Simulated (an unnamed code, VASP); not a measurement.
**One calculation of NaCa2, two programs**

```xyz
6
Lattice="0.0000 4.2693 4.2693 4.2693 0.0000 4.2693 4.2693 4.2693 0.0000" Properties=species:S:1:pos:R:3 pbc="T T T"
Na    0.0000    0.0000    0.0000
Na    2.1346    2.1346    2.1346
Ca    5.3366    5.3366    5.3366
Ca    5.3366    3.2020    3.2020
Ca    3.2020    3.2020    5.3366
Ca    3.2020    5.3366    3.2020
```

Alike in both runs: task relaxation of cell and atoms; functional PBE; k mesh 4 × 4 × 4; occupations gaussian, width 0.1 eV; no spin polarisation.

```csv
,VASP,unnamed code
version,VASP 6.6.1,unnamed code
potentials or method,"VASP PAW PBE potentials, release 64 (Na_pv, Ca_sv), cutoff 600 eV","scalar-relativistic, plane waves, PAW"
valence electrons in the cell,54,58
```

VASP gave:

| Quantity | Value |
| --- | --- |
| gap on the k mesh at the Fermi level, each at its own relaxed structure (eV) | none |
| relaxed volume (Å³/atom) | 46.22 |
| relaxed length of the cell vector where the two differ most in proportion (Å) | 7.320 |

Q: What did the unnamed code give for the same quantities?

A: gap on the k mesh at the Fermi level, each at its own relaxed structure (eV): none; relaxed volume (Å³/atom): 45.37; relaxed length of the cell vector where the two differ most in proportion (Å): 7.275.

A gap of «none» marks a metal or a gap that the smearing closes. VASP's potentials hold 54 valence electrons a cell and the unnamed code's 58, so a difference there can come from the potentials and not from the codes.

Noted on VASP's run: the volume moved by over 15 %.

Cost of the runs:

- unnamed code: 23 s of wall time on 1 thread of an Arm Neoverse V2, started by `dft run input.yaml --threads 1 --pin off --max-ram 2560MiB --backend cpu --events-out ev --progress --plain --runs-dir out`.

Each run was timed once on a shared host, so it is rough. The unnamed code's time covers its whole relaxation, of 8 steps. The unnamed code was a development build. These times show the scale of the cost.
